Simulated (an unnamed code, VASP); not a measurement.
# Two plane-wave programs on InAs

```xyz
2
Lattice="4.0155 0.0000 0.0000 -2.0077 3.4775 0.0000 0.0000 0.0000 3.5442" Properties=species:S:1:pos:R:3 pbc="T T T"
In    0.0000    0.0000    0.0000
As    2.0077    1.1592    1.7721
```

Change from the starting cell: the structure that the rattled cell fell into.

Alike in both runs: functional PBE; k mesh 18 × 18 × 16; occupations gaussian, width 0.1 eV; no spin polarisation.

The unnamed code relaxed the structure, and its values are those at the end. VASP's run is a single point on that final structure, the one shown.

|  | VASP | unnamed code |
| --- | --- | --- |
| version | VASP 6.6.1 | unnamed code |
| potentials or method | VASP PAW PBE potentials, release 64 (In_d, As) | scalar-relativistic, plane waves, PAW |
| plane-wave cutoff (eV) | 520 | 420 |
| valence electrons in the cell | 18 | 28 |

|  | VASP | unnamed code | unnamed code less VASP |
| --- | --- | --- | --- |
| gap on the k mesh at the Fermi level (eV) | none | none | - |
| pressure (GPa) | 0.0 | 0.0 | -0.03 |

A gap of «none» marks a metal or a gap that the smearing closes. VASP's potentials hold 18 valence electrons a cell and the unnamed code's 28, so a difference there can come from the potentials and not from the codes.

Cost of the runs:

|  | unnamed code | VASP |
| --- | --- | --- |
| wall time | 105 s | not given |
| run on | 1 thread | 1 core |
| processor | Arm Neoverse V1 | Intel Xeon 8259CL |
| launch command | `dft run input.yaml --threads 1 --pin off --max-ram 2560MiB --backend cpu --events-out ev --progress --plain --runs-dir out` | `mpirun -np 1 vasp_std > vasp.out` |

Each run was timed once on a shared host, so it is rough. The unnamed code's time covers its whole relaxation, of 4 steps. The unnamed code was a development build.
